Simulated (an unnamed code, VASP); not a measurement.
Ta in VASP and in the unnamed code

Contents of INCAR:

```
SYSTEM = Ta
PREC = Accurate
ENCUT = 520
EDIFF = 1E-6
ISMEAR = 1
SIGMA = 0.6
LREAL = .False.
LASPH = .True.
NELM = 100
ALGO = Normal
ISIF = 2
LWAVE = .False.
LCHARG = .True.
LELF = .True.
LVHAR = .True.
NBANDS = 12
```

File KPOINTS:

```
regular mesh
0
Gamma
  14 14 14
  0 0 0
```

POSCAR

```
Ta
1.0
   -1.6276710318      1.6276710318      1.6276710318
    1.6276710318     -1.6276710318      1.6276710318
    1.6276710318      1.6276710318     -1.6276710318
Ta
1
Direct
    0.0000000000      0.0000000000      0.0000000000
```

Input for the unnamed code:

```yaml
crystal:
  lattice:
    - [-1.6276710318, 1.6276710318, 1.6276710318]
    - [1.6276710318, -1.6276710318, 1.6276710318]
    - [1.6276710318, 1.6276710318, -1.6276710318]
  atoms:
    - { symbol: Ta, position: [0.0, 0.0, 0.0] }
hamiltonian:
  xc: lda
  pseudopotentials:
    kind: paw
    paw:
      Ta: "pseudopotentials/Ta.paw"
basis:
  ecutwfc: 420
  fft_grid_basis: typed
kpoints:
  mp_grid: { grid: [14, 14, 14], shift: [0, 0, 0] }
magnetization:
  spin_polarized: false
scf:
  occupations: { method: methfessel_paxton, width: 0.6 }
  lower_state_search: "off"
output:
  stress: true
```

Alike in both runs: task single point; functional LDA; k mesh 14 × 14 × 14; occupations methfessel-paxton of order 1, width 0.6 eV; no spin polarisation.

```csv
,VASP,unnamed code
version,VASP 6.6.1,unnamed code
potentials or method,"VASP PAW LDA potentials, release 64 (Ta_pv), cutoff 520 eV","plane waves (420 eV) with PAW, scalar-relativistic"
valence electrons in the cell,11,13
```

VASP gave:

```
pressure (GPa) : 0.5
```

Task: Estimate the unnamed code's values.

Result: Pressure (GPa): -0.4.

LDA's correlation is that of Perdew and Zunger in VASP and of Perdew and Wang (1992) in the unnamed code. VASP's potentials hold 11 valence electrons a cell and the unnamed code's 13, so a difference there can come from the potentials and not from the codes.

Spin-orbit coupling is off throughout.

Cost of the runs:

|  | VASP | unnamed code |
| --- | --- | --- |
| wall time | not given | 0.75 s |
| run on | 1 core | 2 threads |
| processor | Intel Xeon 6975P-C | Arm Neoverse V1 |
| launch command | `mpirun -np 1 vasp_std > vasp.out` | `dft run input.yaml --threads 2 --pin off --max-ram 5120MiB --backend cpu --events-out ev --progress --plain --runs-dir out` |

Each run was timed once on a shared host, so it is rough. A time includes anything else that the run computed. The unnamed code was a development build.
